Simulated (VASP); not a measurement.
Here is a VASP 6.6.1 calculation.

INCAR

```
PREC     = Accurate       # precision mode
ENCUT    = 600            # plane-wave cutoff, eV
EDIFF    = 1E-6           # SCF threshold, eV
ISMEAR   = 0              # smearing method
SIGMA    = 0.15           # smearing width, eV
LREAL    = F              # projectors in reciprocal space
LASPH    = T              # aspherical terms in the spheres
NELM     = 120            # most SCF steps
ALGO     = Normal         # electronic algorithm
ISIF     = 2              # what is computed and relaxed
LWAVE    = F              # write WAVECAR
LCHARG   = F              # write CHGCAR
GGA      = PE             # functional
NBANDS   = 33             # bands
GGA_COMPAT= F
```

KPOINTS

```
regular mesh
0
Gamma
  3 3 3
```

The input POSCAR:

```
BeSn2S3
1.0
    3.4208530191      1.9750304115      3.1819095069
   -3.4208530191      1.9750304115      3.1819095069
    0.0000000000     -3.9500608229      3.1819095069
Be Sn S
1 2 3
Direct
    0.5000000000      0.5000000000      0.5000000000
    0.1597943166      0.1597943166      0.1597943166
    0.8402056834      0.8402056834      0.8402056834
    0.0000000000      0.5000000000      0.5000000000
    0.5000000000      0.0000000000      0.5000000000
    0.5000000000      0.5000000000      0.0000000000
```

Potentials or basis: VASP PAW PBE potentials, release 64 (Be, Sn_d, S).

Launch:

```sh
$ cat potpaw_PBE.64/Be/POTCAR potpaw_PBE.64/Sn_d/POTCAR potpaw_PBE.64/S/POTCAR > POTCAR
$ mpirun -np 1 vasp_std > vasp.out
```

Problem. Estimate the band gap on the k mesh.

Solution. 0.66 eV.

Problem. What does it give for the largest force?

Solution. 0.025 eV/Å.

Forces in eV/Å, atoms in the order of the input:
```
Be   0.000  0.000  0.000
Sn   0.000  0.000  0.025
Sn   0.000  0.000 -0.025
S    0.000  0.000  0.000
S    0.000  0.000  0.000
S    0.000  0.000  0.000
```

Caveat: semilocal functionals underestimate gaps, and a narrow one can read as zero; spin-orbit coupling is left out, which moves the levels of the heavy elements. A k mesh can miss the band edges.

Cost: the PBE single point behind this (6 atoms in its input) took 36 s (wall time) on one MPI rank of Intel Xeon (Emerald Rapids). The host was shared with other jobs.
